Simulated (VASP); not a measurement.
A run of VASP 6.6.1 is set up as follows.

The input INCAR:

```
SYSTEM = GeH2C
PREC = Accurate
ENCUT = 520
EDIFF = 1E-6
ISMEAR = 0
SIGMA = 0.02
LREAL = .False.
LASPH = .True.
NELM = 120
ALGO = Normal
ISIF = 2
LWAVE = .False.
LCHARG = .False.
LDIPOL = .True.
IDIPOL = 3
DIPOL = 0.5 0.5 0.497
GGA = PE
IVDW = 12
NBANDS = 18
GGA_COMPAT = .False.
NELMDL = -8
```

File KPOINTS:

```
Automatic mesh
0
Gamma
  9 9 1
  0 0 0
```

POSCAR

```
GeH2C
1.0
    3.2525142890      0.0000000000      0.0000000000
   -1.6262571445      2.8167600005      0.0000000000
    0.0000000000      0.0000000000     32.0000000000
C Ge H
1 1 2
Direct
    0.3333333333      0.6666666667      0.5096332159
    0.6666666667      0.3333333333      0.4904467564
    0.3333333333      0.6666666667      0.5440567116
    0.6666666667      0.3333333333      0.4421133160
```

Potentials or basis: VASP PAW PBE potentials, release 64 (C, Ge_d, H).

Command:

```console
$ cat potpaw_PBE.64/C/POTCAR potpaw_PBE.64/Ge_d/POTCAR potpaw_PBE.64/H/POTCAR > POTCAR
$ mpirun -np 1 vasp_std > vasp.out
```

(1) Predict the dispersion energy per atom.

(2) Predict the band gap on the k mesh.

(3) Predict the largest force.

Answers

(1) -0.079 eV.

(2) 3.34 eV.

(3) 0.034 eV/Å.

Timing: the PBE+D3(BJ) single point behind this (4 atoms in its input) took 2.1 min of wall time on one MPI rank of Intel Xeon 8481C. The host was shared with other jobs, which can slow a run.
